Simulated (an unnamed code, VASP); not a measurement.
## Al2Cu in VASP and in the unnamed code

```xyz
3
Lattice="-2.0453 2.0453 2.8925 2.0453 -2.0453 2.8925 2.0453 2.0453 -2.8925" Properties=species:S:1:pos:R:3 pbc="T T T"
Al    0.0000    2.0453    1.4462
Al    2.0453    0.0000    1.4462
Cu    0.0000    0.0000    2.8925
```

Alike in both runs: functional PBE; k mesh 14 × 14 × 14; occupations fermi-dirac, width 0.15 eV; no spin polarisation.

The unnamed code relaxed the structure, and its values are those at the end. VASP's run is a single point on that final structure, the one shown.

|  | VASP | unnamed code |
| --- | --- | --- |
| version | VASP 6.6.1 | unnamed code |
| potentials or method | VASP PAW PBE potentials, release 64 (Al, Cu) | scalar-relativistic, plane waves, PAW |
| plane-wave cutoff (eV) | 520 | 420 |
| valence electrons in the cell | 17 | 25 |

```tsv
	VASP	unnamed code	unnamed code less VASP
gap on the k mesh at the Fermi level (eV)	none	none	-
pressure (GPa)	0.1	0.0	-0.08
```

A gap of «none» marks a metal or a gap that the smearing closes. VASP's potentials hold 17 valence electrons a cell and the unnamed code's 25, so a difference there can come from the potentials and not from the codes.

Cost of the runs:

- unnamed code: 44 s of wall time on 1 thread of an AMD EPYC 7R43 (Zen 3), started by `dft run input.yaml --threads 1 --pin off --max-ram 3072MiB --backend cpu --events-out ev --progress --plain --runs-dir out`.

Each run was timed once on a shared host, so it is rough. The unnamed code's time covers its whole relaxation, of 4 steps. The unnamed code was a development build.
